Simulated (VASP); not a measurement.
# Sb2TeO4 (R32) in VASP: single point with PBE

Aim: the single point of Sb2TeO4 with PBE.

Program: VASP 6.6.1. These are calculated values, not measurements. Logs are shortened: lines on timing, memory, paths and dates and some standing lists are left out, and cuts for length are marked.

**1. The cell of the first run**

Symmetry: R32, No. 155, trigonal system. The conventional cell has a = 6.621 Å, b = 6.621 Å, c = 12.428 Å, α = 90.00°, β = 90.00°, γ = 120.00°. Sb (site symmetry 3) has 4 O at 1.94 to 2.20 Å within 2.6 Å. Te (site symmetry 32) has 3 O at 2.22 Å within 2.9 Å. Within 2.6 Å of O (site symmetry 32) lie 2 Sb at 1.94 Å. Within 2.9 Å of O (site symmetry 2) lie 2 Sb at 2.20 Å and 1 Te at 2.22 Å.

The cell was generated, and may not be a known phase.

**2. Single point, PBE**

Contents of INCAR:

```
PREC     = Accurate       # precision mode
ENCUT    = 600            # plane-wave cutoff, eV
EDIFF    = 1E-6           # SCF threshold, eV
ISMEAR   = 0              # smearing method
SIGMA    = 0.1            # smearing width, eV
LREAL    = False          # projectors in reciprocal space
LASPH    = True           # aspherical terms in the spheres
NELM     = 120            # most SCF steps
ALGO     = Normal         # electronic algorithm
ISIF     = 2              # what is computed and relaxed
LWAVE    = False          # write WAVECAR
LCHARG   = False          # write CHGCAR
GGA      = PE             # functional
NBANDS   = 29             # bands
GGA_COMPAT= False
```

Contents of KPOINTS:

```
regular mesh
0
Gamma
  3 3 3
```

Contents of POSCAR:

```
Sb2TeO4
1.0
    3.3102846224      1.9111937178      4.1426986667
   -3.3102846224      1.9111937178      4.1426986667
    0.0000000000     -3.8223874357      4.1426986667
Sb Te O
2 1 4
Direct
    0.6561949965      0.6561949965      0.6561949965
    0.3438050035      0.3438050035      0.3438050035
    0.0000000000      0.0000000000      0.0000000000
    0.5000000000      0.5000000000      0.5000000000
    0.3356448312      0.6643551688      0.0000000000
    0.0000000000      0.3356448312      0.6643551688
    0.6643551688      0.0000000000      0.3356448312
```

Potentials or basis: VASP PAW PBE potentials, release 64 (Sb, Te, O).

The run is started by

```
$ cat potpaw_PBE.64/Sb/POTCAR potpaw_PBE.64/Te/POTCAR potpaw_PBE.64/O/POTCAR > POTCAR
$ mpirun -np 1 vasp_std > vasp.out
```

OUTCAR:

```text
PREC = Accurate
   ENCUT = 600
   EDIFF = 1E-6
   ISMEAR = 0
   LREAL = False
   LASPH = True
   NELM = 120
   ISIF = 2
   GGA = PE

 ion  position               nearest neighbor table
   1  0.656  0.656  0.656-   4 1.94   7 2.20   5 2.20   6 2.20
   2  0.344  0.344  0.344-   4 1.94   6 2.20   5 2.20   7 2.20
   3  0.000  0.000  0.000-   6 2.22   7 2.22   5 2.22
   4  0.500  0.500  0.500-   1 1.94   2 1.94
   5  0.336  0.664  0.000-   1 2.20   2 2.20   3 2.22
   6  0.000  0.336  0.664-   2 2.20   1 2.20   3 2.22
   7  0.664  0.000  0.336-   1 2.20   2 2.20   3 2.22

  LATTYP: Found a trigonal (rhomboedric) cell.
 ALAT       =     5.6367187220
 COS(alpha) =     0.3102242191

  Lattice vectors:

 A1 = (   3.3102846224,   1.9111937178,   4.1426986667)
 A2 = (  -3.3102846224,   1.9111937178,   4.1426986667)
 A3 = (   0.0000000000,  -3.8223874357,   4.1426986667)

Analysis of symmetry for initial positions (statically):
=====================================================================
 Subroutine PRICEL returns:
 Original cell was already a primitive cell.

 Routine SETGRP: Setting up the symmetry group for a
 trigonal (rhombohedral) supercell.

 Subroutine GETGRP returns: Found  6 space group operations
 (whereof  6 operations were pure point group operations)
 out of a pool of 12 trial point group operations.

The static configuration has the point symmetry D_3 .

Analysis of symmetry for dynamics (positions and initial velocities):
=====================================================================
 Subroutine PRICEL returns:
 Original cell was already a primitive cell.

 Routine SETGRP: Setting up the symmetry group for a
 trigonal (rhombohedral) supercell.

 Subroutine GETGRP returns: Found  6 space group operations
 (whereof  6 operations were pure point group operations)
 out of a pool of 12 trial point group operations.

The dynamic configuration has the point symmetry D_3 .

 Subroutine INISYM returns: Found  6 space group operations
 (whereof  6 operations are pure point group operations),
 and found     1 'primitive' translations

----------------------------------------------------------------------------------------

                                     Primitive cell

  volume of cell :     157.2551

  direct lattice vectors                    reciprocal lattice vectors
     3.310284622  1.911193718  4.142698667     0.151044414  0.087205533  0.080462848
    -3.310284622  1.911193718  4.142698667    -0.151044414  0.087205533  0.080462848
     0.000000000 -3.822387436  4.142698667     0.000000000 -0.174411066  0.080462848

  length of vectors
     5.636718722  5.636718722  5.636718722     0.192076781  0.192076781  0.192076781

  position of ions in fractional coordinates (direct lattice)
     0.656194996  0.656194996  0.656194996
     0.343805004  0.343805004  0.343805004
     0.000000000  0.000000000  0.000000000
     0.500000000  0.500000000  0.500000000
     0.335644831  0.664355169  0.000000000
     0.000000000  0.335644831  0.664355169
     0.664355169  0.000000000  0.335644831

  ion indices of the primitive-cell ions
   primitive index   ion index
                 1           1
                 2           2
                 3           3
                 4           4
                 5           5
                 6           6
                 7           7

----------------------------------------------------------------------------------------

 KPOINTS: regular mesh

Automatic generation of k-mesh.
 Grid dimensions read from file:
 generate k-points for:    3    3    3

 Generating k-lattice:

  Cartesian coordinates                     Fractional coordinates (reciprocal lattice)
     0.050348138  0.029068511  0.026820949     0.333333333  0.000000000  0.000000000
    -0.050348138  0.029068511  0.026820949     0.000000000  0.333333333  0.000000000
     0.000000000 -0.058137022  0.026820949    -0.000000000 -0.000000000  0.333333333

  Length of vectors
     0.064025594  0.064025594  0.064025594

  Shift w.r.t. Gamma in fractional coordinates (k-lattice)
     0.000000000  0.000000000  0.000000000

 Subroutine IBZKPT returns following result:
 ===========================================

 Found      6 irreducible k-points:

 Following reciprocal coordinates:
            Coordinates               Weight
  0.000000  0.000000  0.000000      1.000000
  0.333333 -0.000000 -0.000000      6.000000
  0.333333  0.333333 -0.000000      6.000000
 -0.333333  0.333333  0.000000      6.000000
  0.333333  0.333333  0.333333      2.000000
 -0.333333  0.333333  0.333333      6.000000
   k-points           NKPTS =      6   k-points in BZ     NKDIM =      6   number of bands    NBANDS=     29
   number of dos      NEDOS =    301   number of ions     NIONS =      7
   total plane-waves  NPLWV = 110592
   dimension x,y,z NGX =    48 NGY =   48 NGZ =   48
   dimension x,y,z NGXF=    96 NGYF=   96 NGZF=   96
   ions per type =               2   1   4
   NGX,Y,Z   is equivalent  to a cutoff of  14.16, 14.16, 14.16 a.u.
   NGXF,Y,Z  is equivalent  to a cutoff of  28.31, 28.31, 28.31 a.u.
 SYSTEM =  unknown system
   PREC   = accura    normal or accurate (medium, high low for compatibility)
   ISTART =      0    job   : 0-new  1-cont  2-samecut
   ICHARG =      2    charge: 1-file 2-atom 10-const
   ISPIN  =      1    spin polarized calculation?
   LNONCOLLINEAR =      F non collinear calculations
   LSORBIT =      F    spin-orbit coupling
   LASPH  =      T    aspherical Exc in radial PAW
   ENCUT  =  600.0 eV  44.10 Ry    6.64 a.u.  11.26 11.26 11.26*2*pi/ulx,y,z
   NELM   =    120;   NELMIN=  2; NELMDL= -5     # of ELM steps
   EDIFF  = 0.1E-05   stopping-criterion for ELM
   LREAL  =      F    real-space projection
   EDIFFG = 0.1E-04   stopping-criterion for IOM
   NSW    =      0    number of steps for IOM
   IBRION =     -1    ionic relax: 0-MD 1-quasi-New 2-CG
   NFREE  =      0    steps in history (QN), initial steepest desc. (CG)
   ISIF   =      2    stress and relaxation
   ISYM   =      2    0-nonsym 1-usesym 2-fastsym
   POTIM  = 0.5000    time-step for ionic-motion
   TEBEG  =    0.0;   TEEND  =   0.0 temperature during run
   PSTRESS=    0.0 pullay stress
   NELECT =      40.0000    total number of electrons
   NUPDOWN=      -1.0000    fix difference up-down
   EMIN   =  10.00;   EMAX   =-10.00  energy-range for DOS
   EFERMI =   0.00;   METHOD = LEGACY
   ISMEAR =     0;   SIGMA  =   0.10  broadening in eV -4-tet -1-fermi 0-gaus
   EFERMI_NEDOS =   21; number of points for ismear=-14 and -15
   IALGO  =     38    algorithm
   IMIX   =      4    mixing-type and parameters
     AMIX     =   0.40;   BMIX     =  1.00
     AMIX_MAG =   1.60;   BMIX_MAG =  1.00
  volume/ion in A,a.u.               =      22.47       151.60
  Fermi-wavevector in a.u.,A,eV,Ry     =   1.037273  1.960163 14.639002  1.075936
  Thomas-Fermi vector in A             =   2.171704
   LORBIT       =      0    0 simple, 1 ext, 2 COOP (PROOUT), +10 PAW based schemes
   GGA     = PE    functional components
   LHFCALC =     F    Hartree Fock is set to
   AEXX    =    0.0000 exact exchange contribution
   IVDW    =     0    specifies the selected vdW correction
   LEPSILON=     F    determine dielectric tensor
   LRPA    =     F    only Hartree local field effects (RPA)
 non-spin polarized calculation
 Gauss-broadening in eV      SIGMA  =   0.10
  energy-cutoff  :      600.00
  volume of cell :      157.26
 maximum number of plane-waves:      5265
 NGX is ok and might be reduce to    48

 number of electron      40.0000008 magnetization

 Free energy of the ion-electron system (eV)
  ---------------------------------------------------
  ext. energy  EPLUGINS =         0.00000000
  ---------------------------------------------------
  free energy    TOTEN  =       -36.71161301 eV

  energy without entropy =      -36.71161301  energy(sigma->0) =      -36.71161301

 E-fermi :   4.4966     XC(G=0):  -8.3676

 val. band max:        4.1100791780   @ k =   0.0000   0.0000   0.0000
 cond. band min:       4.9047370965   @ k =   0.3333  -0.0000  -0.0000
 fundamental gap:      0.7946579185
 Fermi energy:         4.4966018130

 k-point     1 :       0.0000    0.0000    0.0000
  band No.  band energies     occupation
      1     -15.9656      2.00000
      2     -14.8296      2.00000
      3     -14.8296      2.00000
      4     -14.7544      2.00000
      5      -7.3095      2.00000
      6      -7.2979      2.00000
[... 21 lines left out ...]
     28       8.9128      0.00000
     29       9.4712      0.00000

 k-point     2 :       0.3333   -0.0000   -0.0000
  band No.  band energies     occupation
      1     -15.8210      2.00000
      2     -15.0485      2.00000
      3     -14.8816      2.00000
      4     -14.6829      2.00000
      5      -7.3785      2.00000
      6      -6.9536      2.00000
[... 21 lines left out ...]
     28       8.4621      0.00000
     29       9.8148      0.00000

 k-point     3 :       0.3333    0.3333   -0.0000
  band No.  band energies     occupation
      1     -15.7357      2.00000
      2     -15.0188      2.00000
      3     -14.9542      2.00000
      4     -14.7590      2.00000
      5      -7.3034      2.00000
      6      -6.8268      2.00000
[... 21 lines left out ...]
     28       8.5209      0.00000
     29       9.9757      0.00000

 k-point     4 :      -0.3333    0.3333    0.0000
  band No.  band energies     occupation
      1     -15.6800      2.00000
      2     -15.0635      2.00000
      3     -15.0337      2.00000
      4     -14.7033      2.00000
      5      -7.1942      2.00000
      6      -6.8433      2.00000
[... 21 lines left out ...]
     28       8.9903      0.00000
     29      10.2277      0.00000

 k-point     5 :       0.3333    0.3333    0.3333
  band No.  band energies     occupation
      1     -15.6974      2.00000
      2     -15.0991      2.00000
      3     -14.8426      2.00000
      4     -14.8297      2.00000
      5      -7.5933      2.00000
      6      -6.3295      2.00000
[... 21 lines left out ...]
     28       8.8463      0.00000
     29       9.6516      0.00000

 k-point     6 :      -0.3333    0.3333    0.3333
  band No.  band energies     occupation
      1     -15.5680      2.00000
      2     -15.2416      2.00000
      3     -14.9168      2.00000
      4     -14.7701      2.00000
      5      -7.4749      2.00000
      6      -6.2022      2.00000
[... 21 lines left out ...]
     28       8.7283      0.00000
     29      10.7038      0.00000

------------------------ aborting loop because EDIFF is reached ----------------------------------------

  FORCE on cell =-STRESS in cart. coord.  units (eV):
  Direction    XX          YY          ZZ          XY          YZ          ZX
  --------------------------------------------------------------------------------------
  -------------------------------------------------------------------------------------
  Total        0.4062228      0.4062228      0.8128080      0.0000000     -0.0000000      0.0000000
  in kB        4.1387597      4.1387597      8.2812126      0.0000000     -0.0000000      0.0000000
  external PRESSURE =       5.5195773 kB  Pullay stress =       0.0000000 kB

 VOLUME and BASIS-vectors are now :
 -----------------------------------------------------------------------------
  energy-cutoff  :      600.00
  volume of cell :      157.26
      direct lattice vectors                 reciprocal lattice vectors
     3.310284622  1.911193718  4.142698667     0.151044414  0.087205533  0.080462848
    -3.310284622  1.911193718  4.142698667    -0.151044414  0.087205533  0.080462848
     0.000000000 -3.822387436  4.142698667     0.000000000 -0.174411066  0.080462848

 POSITION                                       TOTAL-FORCE (eV/Angst)
 -----------------------------------------------------------------------------------
      0.00000     -0.00000      8.15525        -0.000000     -0.000000      0.656255
      0.00000     -0.00000      4.27284        -0.000000      0.000000     -0.656255
      0.00000      0.00000      0.00000        -0.000000      0.000000     -0.000000
      0.00000     -0.00000      6.21405        -0.000000      0.000000     -0.000000
     -1.08812      1.91119      4.14270         0.052439      0.000000      0.000000
     -1.11108     -1.89794      4.14270        -0.026219      0.045413     -0.000000
      2.19920     -0.01325      4.14270        -0.026219     -0.045413     -0.000000
 -----------------------------------------------------------------------------------
    total drift:                                0.000000     -0.000000      0.000000

  FREE ENERGIE OF THE ION-ELECTRON SYSTEM (eV)
  ---------------------------------------------------
  free  energy   TOTEN  =       -36.7116130121 eV

  energy  without entropy=      -36.7116130107  energy(sigma->0) =      -36.71161301
```

Wall time 46 s (1 thread of Intel Xeon (Emerald Rapids), shared host); peak memory 0.33 GiB.

What came out:

- Free energy: -36.7116 eV
- Pressure: 0.6 GPa
- Largest force: 0.656 eV/Å
- Band gap on the k mesh: 0.79 eV (least direct gap 1.26 eV)

Forces on the atoms (eV/Å):
```
Sb   0.000  0.000  0.656
Sb   0.000  0.000 -0.656
Te   0.000  0.000  0.000
O    0.000  0.000  0.000
O    0.052  0.000  0.000
O   -0.026  0.045  0.000
O   -0.026 -0.045  0.000
```

Caveat: semilocal functionals underestimate gaps, and a narrow one can read as zero; spin-orbit coupling is left out, which moves the levels of the heavy elements.
